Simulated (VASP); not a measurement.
# MoRu (P-6m2) in VASP: single point with LDA

Aim: the single point of MoRu with LDA.

Everything below comes from runs of VASP 6.6.1. Logs are shortened: lines on timing, memory, paths and dates and some standing lists are left out, and cuts for length are marked.

## Step 1: The cell of the first run

Symmetry: P-6m2, No. 187, hexagonal system. Conventional cell: a = 2.777 Å, b = 2.777 Å, c = 4.464 Å, α = 90.00°, β = 90.00°, γ = 120.00°. Mo (site symmetry -6m2) has 6 Ru at 2.75 Å and 6 Mo at 2.78 Å within 3.6 Å. Within 3.6 Å of Ru (site symmetry -6m2) lie 6 Mo at 2.75 Å and 6 Ru at 2.78 Å.

## Step 2: Single point, LDA

Input file INCAR:

```
SYSTEM = MoRu
  ALGO = Normal
  EDIFF = 1E-6
  ENCUT = 500
  GGA = CA
  GGA_COMPAT = .FALSE.
  ISIF = 2
  ISMEAR = 1
  LASPH = .TRUE.
  LCHARG = .FALSE.
  LREAL = .FALSE.
  LWAVE = .FALSE.
  NBANDS = 21
  NELM = 120
  PREC = Accurate
  SIGMA = 0.2
```

Input file KPOINTS:

```
k-points
0
G
  21 21 12
  0 0 0
```

Input file POSCAR:

```
MoRu
1.0
    2.7774147960      0.0000000000      0.0000000000
   -1.3887073980      2.4053117702      0.0000000000
    0.0000000000      0.0000000000      4.4637070000
Mo Ru
1 1
Direct
    0.6666666667      0.3333333333      0.0000000000
    0.3333333333      0.6666666667      0.5000000000
```

Potentials or basis: VASP PAW LDA potentials, release 64 (Mo_sv, Ru_pv).

Started as:

```console
$ cat potpaw_LDA.64/Mo_sv/POTCAR potpaw_LDA.64/Ru_pv/POTCAR > POTCAR
$ mpirun -np 1 vasp_std > vasp.out
```

OUTCAR:

```text
SYSTEM = MoRu
   EDIFF = 1E-6
   ENCUT = 500
   GGA = CA
   ISIF = 2
   ISMEAR = 1
   LASPH = .TRUE.
   LREAL = .FALSE.
   NELM = 120
   PREC = Accurate

 ion  position               nearest neighbor table
   1  0.667  0.333  0.000-   2 2.75   2 2.75   2 2.75   2 2.75   2 2.75   2 2.75
   2  0.333  0.667  0.500-   1 2.75   1 2.75   1 2.75   1 2.75   1 2.75   1 2.75

  LATTYP: Found a hexagonal cell.
 ALAT       =     2.7774147960
 C/A-ratio  =     1.6071445311

  Lattice vectors:

 A1 = (   2.7774147960,   0.0000000000,   0.0000000000)
 A2 = (  -1.3887073980,   2.4053117702,   0.0000000000)
 A3 = (   0.0000000000,   0.0000000000,   4.4637070000)

Analysis of symmetry for initial positions (statically):
=====================================================================
 Subroutine PRICEL returns:
 Original cell was already a primitive cell.

 Routine SETGRP: Setting up the symmetry group for a
 hexagonal supercell.

 Subroutine GETGRP returns: Found 12 space group operations
 (whereof 12 operations were pure point group operations)
 out of a pool of 24 trial point group operations.

The static configuration has the point symmetry D_3h.

Analysis of symmetry for dynamics (positions and initial velocities):
=====================================================================
 Subroutine PRICEL returns:
 Original cell was already a primitive cell.

 Routine SETGRP: Setting up the symmetry group for a
 hexagonal supercell.

 Subroutine GETGRP returns: Found 12 space group operations
 (whereof 12 operations were pure point group operations)
 out of a pool of 24 trial point group operations.

The dynamic configuration has the point symmetry D_3h.

 Subroutine INISYM returns: Found 12 space group operations
 (whereof 12 operations are pure point group operations),
 and found     1 'primitive' translations

----------------------------------------------------------------------------------------

                                     Primitive cell

  volume of cell :      29.8200

  direct lattice vectors                    reciprocal lattice vectors
     2.777414796  0.000000000  0.000000000     0.360047049  0.207873260  0.000000000
    -1.388707398  2.405311770  0.000000000     0.000000000  0.415746521  0.000000000
     0.000000000  0.000000000  4.463707000     0.000000000  0.000000000  0.224029041

  length of vectors
     2.777414796  2.777414796  4.463707000     0.415746521  0.415746521  0.224029041

  position of ions in fractional coordinates (direct lattice)
     0.666666667  0.333333333  0.000000000
     0.333333333  0.666666667  0.500000000

  ion indices of the primitive-cell ions
   primitive index   ion index
                 1           1
                 2           2

----------------------------------------------------------------------------------------

 KPOINTS: k-points

Automatic generation of k-mesh.
 Grid dimensions read from file:
 generate k-points for:   21   21   12

 Generating k-lattice:

  Cartesian coordinates                     Fractional coordinates (reciprocal lattice)
     0.017145098  0.009898727  0.000000000     0.047619048  0.000000000  0.000000000
     0.000000000  0.019797453  0.000000000     0.000000000  0.047619048  0.000000000
     0.000000000  0.000000000  0.018669087     0.000000000  0.000000000  0.083333333

  Length of vectors
     0.019797453  0.019797453  0.018669087

  Shift w.r.t. Gamma in fractional coordinates (k-lattice)
     0.000000000  0.000000000  0.000000000

 Subroutine IBZKPT returns following result:
 ===========================================

 Found    336 irreducible k-points:

 Following reciprocal coordinates:
            Coordinates               Weight
  0.000000  0.000000  0.000000      1.000000
  0.047619  0.000000  0.000000      6.000000
  0.095238 -0.000000  0.000000      6.000000
  0.142857  0.000000  0.000000      6.000000
  0.190476 -0.000000  0.000000      6.000000
  0.238095  0.000000  0.000000      6.000000
[... 16 lines left out ...]
  0.142857  0.095238  0.000000     12.000000
  0.190476  0.095238  0.000000     12.000000
 [... further k-points ...]
   k-points           NKPTS =    336   k-points in BZ     NKDIM =    336   number of bands    NBANDS=     21
   number of dos      NEDOS =    301   number of ions     NIONS =      2
   total plane-waves  NPLWV =  14400
   dimension x,y,z NGX =    20 NGY =   20 NGZ =   36
   dimension x,y,z NGXF=    40 NGYF=   40 NGZF=   72
   ions per type =               1   1
   NGX,Y,Z   is equivalent  to a cutoff of  11.97, 11.97, 13.41 a.u.
   NGXF,Y,Z  is equivalent  to a cutoff of  23.94, 23.94, 26.82 a.u.
 SYSTEM =  MoRu
   PREC   = accura    normal or accurate (medium, high low for compatibility)
   ISTART =      0    job   : 0-new  1-cont  2-samecut
   ICHARG =      2    charge: 1-file 2-atom 10-const
   ISPIN  =      1    spin polarized calculation?
   LNONCOLLINEAR =      F non collinear calculations
   LSORBIT =      F    spin-orbit coupling
   LASPH  =      T    aspherical Exc in radial PAW
   ENCUT  =  500.0 eV  36.75 Ry    6.06 a.u.   5.06  5.06  8.14*2*pi/ulx,y,z
   NELM   =    120;   NELMIN=  2; NELMDL= -5     # of ELM steps
   EDIFF  = 0.1E-05   stopping-criterion for ELM
   LREAL  =      F    real-space projection
   EDIFFG = 0.1E-04   stopping-criterion for IOM
   NSW    =      0    number of steps for IOM
   IBRION =     -1    ionic relax: 0-MD 1-quasi-New 2-CG
   NFREE  =      0    steps in history (QN), initial steepest desc. (CG)
   ISIF   =      2    stress and relaxation
   ISYM   =      2    0-nonsym 1-usesym 2-fastsym
   POTIM  = 0.5000    time-step for ionic-motion
   TEBEG  =    0.0;   TEEND  =   0.0 temperature during run
   PSTRESS=    0.0 pullay stress
   NELECT =      28.0000    total number of electrons
   NUPDOWN=      -1.0000    fix difference up-down
   EMIN   =  10.00;   EMAX   =-10.00  energy-range for DOS
   EFERMI =   0.00;   METHOD = LEGACY
   ISMEAR =     1;   SIGMA  =   0.20  broadening in eV -4-tet -1-fermi 0-gaus
   EFERMI_NEDOS =   21; number of points for ismear=-14 and -15
   IALGO  =     38    algorithm
   IMIX   =      4    mixing-type and parameters
     AMIX     =   0.40;   BMIX     =  1.00
     AMIX_MAG =   1.60;   BMIX_MAG =  1.00
  volume/ion in A,a.u.               =      14.91       100.62
  Fermi-wavevector in a.u.,A,eV,Ry     =   1.603091  3.029403 34.965633  2.569902
  Thomas-Fermi vector in A             =   2.699809
   LORBIT       =      0    0 simple, 1 ext, 2 COOP (PROOUT), +10 PAW based schemes
   GGA     = CA    functional components
   LHFCALC =     F    Hartree Fock is set to
   AEXX    =    0.0000 exact exchange contribution
   IVDW    =     0    specifies the selected vdW correction
   LEPSILON=     F    determine dielectric tensor
   LRPA    =     F    only Hartree local field effects (RPA)
 non-spin polarized calculation
 Methfessel and Paxton  Order N= 1 SIGMA  =   0.20
  energy-cutoff  :      500.00
  volume of cell :       29.82
 maximum number of plane-waves:       780
   NGX = 11   NGY = 11   NGZ = 17

 number of electron      27.9999996 magnetization

 Free energy of the ion-electron system (eV)
  ---------------------------------------------------
  ext. energy  EPLUGINS =         0.00000000
  ---------------------------------------------------
  free energy    TOTEN  =       -22.61449183 eV

  energy without entropy =      -22.61471745  energy(sigma->0) =      -22.61456703

 E-fermi :  11.8265     XC(G=0): -13.8345

 val. band max:       11.8221627982   @ k =   0.4762   0.0476   0.3333
 cond. band min:      11.8270926442   @ k =   0.0476   0.0000   0.2500
 fundamental gap:      0.0049298460
 Fermi energy:        11.8264618360

 k-point     1 :       0.0000    0.0000    0.0000
  band No.  band energies     occupation
      1     -48.5813      2.00000
      2     -30.4784      2.00000
      3     -30.1779      2.00000
      4     -30.1779      2.00000
      5     -22.8613      2.00000
      6     -22.1715      2.00000
[... 13 lines left out ...]
     20      22.3830      0.00000
     21      22.4766      0.00000

 k-point     2 :       0.0476    0.0000    0.0000
  band No.  band energies     occupation
      1     -48.5772      2.00000
      2     -30.4759      2.00000
      3     -30.1912      2.00000
      4     -30.1811      2.00000
      5     -22.8585      2.00000
      6     -22.1996      2.00000
[... 13 lines left out ...]
     20      22.3819      0.00000
     21      22.4677      0.00000

 k-point     3 :       0.0952   -0.0000    0.0000
  band No.  band energies     occupation
      1     -48.5652      2.00000
      2     -30.4686      2.00000
      3     -30.2299      2.00000
      4     -30.1903      2.00000
      5     -22.8504      2.00000
      6     -22.2808      2.00000
[... 13 lines left out ...]
     20      22.3751      0.00000
     21      22.4372      0.00000

 k-point     4 :       0.1429    0.0000    0.0000
  band No.  band energies     occupation
      1     -48.5463      2.00000
      2     -30.4571      2.00000
      3     -30.2901      2.00000
      4     -30.2047      2.00000
      5     -22.8377      2.00000
      6     -22.4068      2.00000
[... 13 lines left out ...]
     20      22.3312      0.00000
     21      22.4045      0.00000

 k-point     5 :       0.1905   -0.0000    0.0000
  band No.  band energies     occupation
      1     -48.5221      2.00000
      2     -30.4425      2.00000
      3     -30.3662      2.00000
      4     -30.2230      2.00000
      5     -22.8214      2.00000
      6     -22.5648      2.00000
[... 13 lines left out ...]
     20      22.2223      0.00000
     21      22.3965      0.00000
[... 382 lines left out ...]
     20      22.3884      0.00000
     21      22.8915      0.00000

 k-point    22 :       0.0952    0.0952    0.0000
  band No.  band energies     occupation
      1     -48.5355      2.00000
      2     -30.4507      2.00000
      3     -30.3205      2.00000
      4     -30.2163      2.00000
      5     -22.8304      2.00000
      6     -22.4698      2.00000
[... 13 lines left out ...]
     20      22.2919      0.00000
     21      22.3996      0.00000

 k-point    23 :       0.1429    0.0952    0.0000
  band No.  band energies     occupation
      1     -48.5124      2.00000
      2     -30.4367      2.00000
      3     -30.3892      2.00000
      4     -30.2377      2.00000
      5     -22.8148      2.00000
      6     -22.6117      2.00000
[... 13 lines left out ...]
     20      22.1916      0.00000
     21      22.3958      0.00000

 k-point    24 :       0.1905    0.0952    0.0000
  band No.  band energies     occupation
      1     -48.4862      2.00000
      2     -30.4656      2.00000
      3     -30.4210      2.00000
      4     -30.2620      2.00000
      5     -22.7971      2.00000
      6     -22.7685      2.00000
[... 13 lines left out ...]
     20      22.0830      0.00000
     21      22.3942      0.00000

 [... further k-points ...]

------------------------ aborting loop because EDIFF is reached ----------------------------------------

  FORCE on cell =-STRESS in cart. coord.  units (eV):
  Direction    XX          YY          ZZ          XY          YZ          ZX
  --------------------------------------------------------------------------------------
  -------------------------------------------------------------------------------------
  Total       -2.8429143     -2.8429143     -3.0668544     -0.0000000     -0.0000000     -0.0000000
  in kB     -152.7448420   -152.7448420   -164.7767522     -0.0000000     -0.0000000     -0.0000000
  external PRESSURE =    -156.7554787 kB  Pullay stress =       0.0000000 kB

 VOLUME and BASIS-vectors are now :
 -----------------------------------------------------------------------------
  energy-cutoff  :      500.00
  volume of cell :       29.82
      direct lattice vectors                 reciprocal lattice vectors
     2.777414796  0.000000000  0.000000000     0.360047049  0.207873260  0.000000000
    -1.388707398  2.405311770  0.000000000     0.000000000  0.415746521  0.000000000
     0.000000000  0.000000000  4.463707000     0.000000000  0.000000000  0.224029041

 POSITION                                       TOTAL-FORCE (eV/Angst)
 -----------------------------------------------------------------------------------
      1.38871      0.80177      0.00000         0.000000     -0.000000      0.000000
     -0.00000      1.60354      2.23185        -0.000000      0.000000      0.000000
 -----------------------------------------------------------------------------------
    total drift:                               -0.000000      0.000000     -0.000000

  FREE ENERGIE OF THE ION-ELECTRON SYSTEM (eV)
  ---------------------------------------------------
  free  energy   TOTEN  =       -22.6144918300 eV

  energy  without entropy=      -22.6147174450  energy(sigma->0) =      -22.61456703
```

Wall time 2.2 min (1 thread of Intel Xeon 8481C, shared host); peak memory 0.29 GiB.

What came out:

- Free energy: -22.6145 eV
- Pressure: -15.7 GPa
- Band gap on the k mesh: zero (bands 14 and 15 overlap by 2.86 eV)

Stress tensor (GPa, compression positive):
```
-15.27   0.00   0.00
  0.00 -15.27   0.00
  0.00   0.00 -16.48
```

Levels at points of the mesh, in eV from the Fermi level:
```tsv
k point	band 12	band 13	band 14	band 15	band 16	band 17
(0.00, 0.00, 0.00)	-1.40	-0.38	-0.38	-0.34	-0.34	1.64
(0.00, 0.00, 0.50)	-2.02	-1.40	-1.30	-1.30	1.26	1.26
```

Caveat: the cell stands under tension.
